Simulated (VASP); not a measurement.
A run of VASP 6.6.1:

Contents of INCAR:

```
PREC = Accurate
ENCUT = 520
EDIFF = 1E-7
ISMEAR = 0
SIGMA = 0.15
LREAL = Auto
LASPH = T
NELM = 100
ALGO = Normal
ISIF = 2
LWAVE = F
LCHARG = F
GGA = PE
NBANDS = 70
```

Contents of KPOINTS:

```
Automatic mesh
0
Gamma
  2 2 2
```

File POSCAR:

```
Na16H
1.0
    8.4600000000      0.0000000000      0.0000000000
    0.0000000000      8.4600000000      0.0000000000
    0.0000000000      0.0000000000      8.4600000000
Na H
16 1
Direct
   -0.0213137116     -0.0003301418     -0.0285375887
    0.5185845154     -0.0001522459     -0.0058758865
    0.0053424350      0.4997458629     -0.0005726950
   -0.0171403073     -0.0006044917      0.5354658392
    0.2405894799      0.2342750591      0.2475042553
    0.5016971631      0.4998418440      0.0182657210
    0.5082263593     -0.0002411348      0.5077316785
    0.7596325059      0.2464801418      0.2552166667
    0.0129048463      0.4997209220      0.5045718676
    0.2406436170      0.7652790780      0.2474231678
    0.2647234043      0.2509845154      0.7569288416
    0.4940646572      0.4998735225      0.4857248227
    0.7596177305      0.7530847518      0.2551047281
    0.7450862884      0.2645726950      0.7487682033
    0.2648368794      0.7486377069      0.7569699764
    0.7456031915      0.7356929078      0.7486486998
    0.8080420804      0.0002702128      0.7533028369
```

Potentials or basis: VASP PAW PBE potentials, release 64 (Na_pv, H).

Launch:

```bash
$ cat potpaw_PBE.64/Na_pv/POTCAR potpaw_PBE.64/H/POTCAR > POTCAR
$ mpirun -np 1 vasp_std > vasp.out
```

Hardware: 1 thread of Intel(R) Xeon(R) Platinum 8488C (Sapphire Rapids) (shared host).

Problem. How long does it take, and how much memory?

Solution. Run time: 6.4 min on 1 thread of Intel(R) Xeon(R) Platinum 8488C (Sapphire Rapids), with other jobs on the host, peak memory 0.64 GiB. Counts: scf iterations 14, k points 8.
